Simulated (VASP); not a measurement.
# Ti (I4_1/amd) in VASP: single point with PBE

Aim: the single point of Ti with PBE.

Everything below comes from runs of VASP 6.6.1. Logs are shortened: lines on timing, memory, paths and dates and some standing lists are left out, and cuts for length are marked.

**1. The cell of the first run**

The structure is tetragonal, space group I4_1/amd (No. 141). The conventional cell has a = 4.985 Å, b = 4.985 Å, c = 2.810 Å, α = 90.00°, β = 90.00°, γ = 90.00°. Ti (site symmetry -4m2) has 10 Ti at 2.59 to 3.26 Å within 3.4 Å.

**2. Single point, PBE**

Contents of INCAR:

```
  PREC = Accurate
  ENCUT = 520
  EDIFF = 1E-6
  ISMEAR = 0
  SIGMA = 0.1
  LREAL = False
  LASPH = True
  NELM = 100
  ALGO = Fast
  ISIF = 2
  LWAVE = False
  LCHARG = True
  GGA = PE
  LELF = True
  LVHAR = True
  NBANDS = 19
```

Contents of KPOINTS:

```
Automatic mesh
0
Gamma
  22 22 22
```

Contents of POSCAR:

```
Ti
1.0
   -2.4925419388      2.4925419388      1.4048364641
    2.4925419388     -2.4925419388      1.4048364641
    2.4925419388      2.4925419388     -1.4048364641
Ti
2
Direct
    0.0000000000      0.0000000000      0.0000000000
    0.7500000000      0.2500000000      0.5000000000
```

Potentials or basis: VASP PAW PBE potentials, release 64 (Ti_sv).

Run with:

```
cat potpaw_PBE.64/Ti_sv/POTCAR > POTCAR
mpirun -np 1 vasp_std > vasp.out
```

OUTCAR:

```text
PREC = Accurate
   ENCUT = 520
   EDIFF = 1E-6
   ISMEAR = 0
   LREAL = False
   LASPH = True
   NELM = 100
   ISIF = 2
   GGA = PE

 ion  position               nearest neighbor table
   1  0.000  0.000  0.000-   2 2.59   2 2.59   2 2.59   2 2.59
   2  0.750  0.250  0.500-   1 2.59   1 2.59   1 2.59   1 2.59

  LATTYP: Found a body centered tetragonal cell.
 ALAT       =     4.9850838776
 C/A-ratio  =     0.5636159786

  Lattice vectors:

 A1 = (  -2.4925419388,   2.4925419388,   1.4048364641)
 A2 = (   2.4925419388,  -2.4925419388,   1.4048364641)
 A3 = (   2.4925419388,   2.4925419388,  -1.4048364641)

Analysis of symmetry for initial positions (statically):
=====================================================================
 Subroutine PRICEL returns:
 Original cell was already a primitive cell.

 Routine SETGRP: Setting up the symmetry group for a
 body centered tetragonal supercell.

 Subroutine GETGRP returns: Found 16 space group operations
 (whereof  8 operations were pure point group operations)
 out of a pool of 16 trial point group operations.

The static configuration has the point symmetry D_2d.
 The point group associated with its full space group is D_4h.

Analysis of symmetry for dynamics (positions and initial velocities):
=====================================================================
 Subroutine PRICEL returns:
 Original cell was already a primitive cell.

 Routine SETGRP: Setting up the symmetry group for a
 body centered tetragonal supercell.

 Subroutine GETGRP returns: Found 16 space group operations
 (whereof  8 operations were pure point group operations)
 out of a pool of 16 trial point group operations.

The dynamic configuration has the point symmetry D_2d.
 The point group associated with its full space group is D_4h.

 Subroutine INISYM returns: Found 16 space group operations
 (whereof  8 operations are pure point group operations),
 and found     1 'primitive' translations

----------------------------------------------------------------------------------------

                                     Primitive cell

  volume of cell :      34.9117

  direct lattice vectors                    reciprocal lattice vectors
    -2.492541939  2.492541939  1.404836464     0.000000000  0.200598430  0.355913313
     2.492541939 -2.492541939  1.404836464     0.200598430  0.000000000  0.355913313
     2.492541939  2.492541939 -1.404836464     0.200598430  0.200598430  0.000000000

  length of vectors
     3.794614094  3.794614094  3.794614094     0.408551119  0.408551119  0.283689021

  position of ions in fractional coordinates (direct lattice)
     0.000000000  0.000000000  0.000000000
     0.750000000  0.250000000  0.500000000

  ion indices of the primitive-cell ions
   primitive index   ion index
                 1           1
                 2           2

----------------------------------------------------------------------------------------

 KPOINTS: Automatic mesh

Automatic generation of k-mesh.
 Grid dimensions read from file:
 generate k-points for:   22   22   22

 Generating k-lattice:

  Cartesian coordinates                     Fractional coordinates (reciprocal lattice)
     0.000000000  0.009118110  0.016177878     0.045454545  0.000000000  0.000000000
     0.009118110  0.000000000  0.016177878     0.000000000  0.045454545  0.000000000
     0.009118110  0.009118110  0.000000000     0.000000000  0.000000000  0.045454545

  Length of vectors
     0.018570505  0.018570505  0.012894955

  Shift w.r.t. Gamma in fractional coordinates (k-lattice)
     0.000000000  0.000000000  0.000000000

 Subroutine IBZKPT returns following result:
 ===========================================

 Found    834 irreducible k-points:

 Following reciprocal coordinates:
            Coordinates               Weight
  0.000000  0.000000  0.000000      1.000000
  0.045455 -0.000000  0.000000      8.000000
  0.090909 -0.000000  0.000000      8.000000
  0.136364  0.000000  0.000000      8.000000
  0.181818  0.000000 -0.000000      8.000000
  0.227273 -0.000000  0.000000      8.000000
[... 16 lines left out ...]
  0.500000  0.045455  0.000000     16.000000
 -0.454545  0.045455 -0.000000     16.000000
 [... further k-points ...]
   k-points           NKPTS =    834   k-points in BZ     NKDIM =    834   number of bands    NBANDS=     19
   number of dos      NEDOS =    301   number of ions     NIONS =      2
   total plane-waves  NPLWV =  21952
   dimension x,y,z NGX =    28 NGY =   28 NGZ =   28
   dimension x,y,z NGXF=    56 NGYF=   56 NGZF=   56
   ions per type =               2
   NGX,Y,Z   is equivalent  to a cutoff of  12.27, 12.27, 12.27 a.u.
   NGXF,Y,Z  is equivalent  to a cutoff of  24.53, 24.53, 24.53 a.u.
 SYSTEM =  unknown system
   PREC   = accura    normal or accurate (medium, high low for compatibility)
   ISTART =      0    job   : 0-new  1-cont  2-samecut
   ICHARG =      2    charge: 1-file 2-atom 10-const
   ISPIN  =      1    spin polarized calculation?
   LNONCOLLINEAR =      F non collinear calculations
   LSORBIT =      F    spin-orbit coupling
   LASPH  =      T    aspherical Exc in radial PAW
   ENCUT  =  520.0 eV  38.22 Ry    6.18 a.u.   7.06  7.06  7.06*2*pi/ulx,y,z
   NELM   =    100;   NELMIN=  2; NELMDL= -5     # of ELM steps
   EDIFF  = 0.1E-05   stopping-criterion for ELM
   LREAL  =      F    real-space projection
[... 7 lines left out ...]
   TEBEG  =    0.0;   TEEND  =   0.0 temperature during run
   PSTRESS=    0.0 pullay stress
   NELECT =      24.0000    total number of electrons
   NUPDOWN=      -1.0000    fix difference up-down
   EMIN   =  10.00;   EMAX   =-10.00  energy-range for DOS
   EFERMI =   0.00;   METHOD = LEGACY
   ISMEAR =     0;   SIGMA  =   0.10  broadening in eV -4-tet -1-fermi 0-gaus
   EFERMI_NEDOS =   21; number of points for ismear=-14 and -15
   IALGO  =     68    algorithm
   IMIX   =      4    mixing-type and parameters
     AMIX     =   0.40;   BMIX     =  1.00
     AMIX_MAG =   1.60;   BMIX_MAG =  1.00
  volume/ion in A,a.u.               =      17.46       117.80
  Fermi-wavevector in a.u.,A,eV,Ry     =   1.444846  2.730364 28.403265  2.087581
  Thomas-Fermi vector in A             =   2.563095
   LORBIT       =      0    0 simple, 1 ext, 2 COOP (PROOUT), +10 PAW based schemes
   GGA     = PE    functional components
   LHFCALC =     F    Hartree Fock is set to
   AEXX    =    0.0000 exact exchange contribution
   IVDW    =     0    specifies the selected vdW correction
   LEPSILON=     F    determine dielectric tensor
   LRPA    =     F    only Hartree local field effects (RPA)
 non-spin polarized calculation
 RMM-DIIS sequential band-by-band and
 Gauss-broadening in eV      SIGMA  =   0.10
  energy-cutoff  :      520.00
  volume of cell :       34.91
 maximum number of plane-waves:       974
   NGX = 15   NGY = 15   NGZ = 15

 number of electron      23.9999999 magnetization

 Free energy of the ion-electron system (eV)
  ---------------------------------------------------
  ext. energy  EPLUGINS =         0.00000000
  ---------------------------------------------------
  free energy    TOTEN  =       -14.81608754 eV

  energy without entropy =      -14.80118907  energy(sigma->0) =      -14.80863830

 E-fermi :   7.9571     XC(G=0): -11.4219

 val. band max:        7.9566247477   @ k =  -0.4091   0.3636   0.0000
 cond. band min:       7.9573633403   @ k =  -0.3182   0.1818   0.0455
 fundamental gap:      0.0007385926
 Fermi energy:         7.9571479024

 k-point     1 :       0.0000    0.0000    0.0000
  band No.  band energies     occupation
      1     -48.5900      2.00000
      2     -48.2803      2.00000
      3     -25.1207      2.00000
      4     -25.1207      2.00000
      5     -24.4283      2.00000
      6     -24.4148      2.00000
[... 11 lines left out ...]
     18      12.1279      0.00000
     19      14.4798      0.00000

 k-point     2 :       0.0455   -0.0000    0.0000
  band No.  band energies     occupation
      1     -48.5874      2.00000
      2     -48.2805      2.00000
      3     -25.1199      2.00000
      4     -25.1151      2.00000
      5     -24.4394      2.00000
      6     -24.4255      2.00000
[... 11 lines left out ...]
     18      12.1131      0.00000
     19      12.7047      0.00000

 k-point     3 :       0.0909   -0.0000    0.0000
  band No.  band energies     occupation
      1     -48.5798      2.00000
      2     -48.2809      2.00000
      3     -25.1179      2.00000
      4     -25.0988      2.00000
      5     -24.4713      2.00000
      6     -24.4564      2.00000
[... 11 lines left out ...]
     18      12.0693      0.00000
     19      12.5662      0.00000

 k-point     4 :       0.1364    0.0000    0.0000
  band No.  band energies     occupation
      1     -48.5676      2.00000
      2     -48.2818      2.00000
      3     -25.1146      2.00000
      4     -25.0737      2.00000
      5     -24.5224      2.00000
      6     -24.5023      2.00000
[... 11 lines left out ...]
     18      11.9975      0.00000
     19      12.4683      0.00000

 k-point     5 :       0.1818    0.0000   -0.0000
  band No.  band energies     occupation
      1     -48.5516      2.00000
      2     -48.2833      2.00000
      3     -25.1104      2.00000
      4     -25.0425      2.00000
      5     -24.5892      2.00000
      6     -24.5560      2.00000
[... 11 lines left out ...]
     18      11.8980      0.00000
     19      12.4103      0.00000
[... 334 lines left out ...]
      2     -48.3022      2.00000
      3     -25.0880      2.00000
      4     -25.0336      2.00000
      5     -24.9259      2.00000
      6     -24.6839      2.00000
[... 11 lines left out ...]
     18      11.9251      0.00000
     19      12.4202      0.00000

 k-point    22 :       0.4545    0.0455    0.0000
  band No.  band energies     occupation
      1     -48.4417      2.00000
      2     -48.3064      2.00000
      3     -25.0904      2.00000
      4     -25.0380      2.00000
      5     -24.9381      2.00000
      6     -24.6541      2.00000
[... 11 lines left out ...]
     18      11.7295      0.00000
     19      12.7376      0.00000

 k-point    23 :       0.5000    0.0455    0.0000
  band No.  band energies     occupation
      1     -48.4425      2.00000
      2     -48.3081      2.00000
      3     -25.0909      2.00000
      4     -25.0296      2.00000
      5     -24.9335      2.00000
      6     -24.6326      2.00000
[... 11 lines left out ...]
     18      11.5577      0.00000
     19      12.5614      0.00000

 k-point    24 :      -0.4545    0.0455   -0.0000
  band No.  band energies     occupation
      1     -48.4508      2.00000
      2     -48.3071      2.00000
      3     -25.0917      2.00000
      4     -25.0072      2.00000
      5     -24.9131      2.00000
      6     -24.6371      2.00000
[... 11 lines left out ...]
     18      11.6008      0.00000
     19      12.1436      0.00000

 [... further k-points ...]

------------------------ aborting loop because EDIFF is reached ----------------------------------------

  FORCE on cell =-STRESS in cart. coord.  units (eV):
  Direction    XX          YY          ZZ          XY          YZ          ZX
  --------------------------------------------------------------------------------------
  -------------------------------------------------------------------------------------
  Total       -0.0326301     -0.0326301     -0.0567835      0.0000000      0.0000000      0.0000000
  in kB       -1.4974710     -1.4974710     -2.6059262      0.0000000      0.0000000      0.0000000
  external PRESSURE =      -1.8669561 kB  Pullay stress =       0.0000000 kB

 VOLUME and BASIS-vectors are now :
 -----------------------------------------------------------------------------
  energy-cutoff  :      520.00
  volume of cell :       34.91
      direct lattice vectors                 reciprocal lattice vectors
    -2.492541939  2.492541939  1.404836464     0.000000000  0.200598430  0.355913313
     2.492541939 -2.492541939  1.404836464     0.200598430  0.000000000  0.355913313
     2.492541939  2.492541939 -1.404836464     0.200598430  0.200598430  0.000000000

 POSITION                                       TOTAL-FORCE (eV/Angst)
 -----------------------------------------------------------------------------------
      0.00000      0.00000      0.00000        -0.000000      0.000000      0.000000
      0.00000      2.49254      0.70242         0.000000     -0.000000     -0.000000
 -----------------------------------------------------------------------------------
    total drift:                               -0.000000      0.000000      0.000000

  FREE ENERGIE OF THE ION-ELECTRON SYSTEM (eV)
  ---------------------------------------------------
  free  energy   TOTEN  =       -14.8160875367 eV

  energy  without entropy=      -14.8011890674  energy(sigma->0) =      -14.80863830
```

Run time: 11 min. Hardware: 1 thread of Intel Xeon 6975P-C (Granite Rapids), shared host; peak memory 0.53 GiB.

What came out:

```yaml
Free_energy: -14.8161 eV
Pressure: -0.2 GPa
Band_gap_on_the_k_mesh: zero (bands 12 and 13 overlap by 1.05 eV)
```
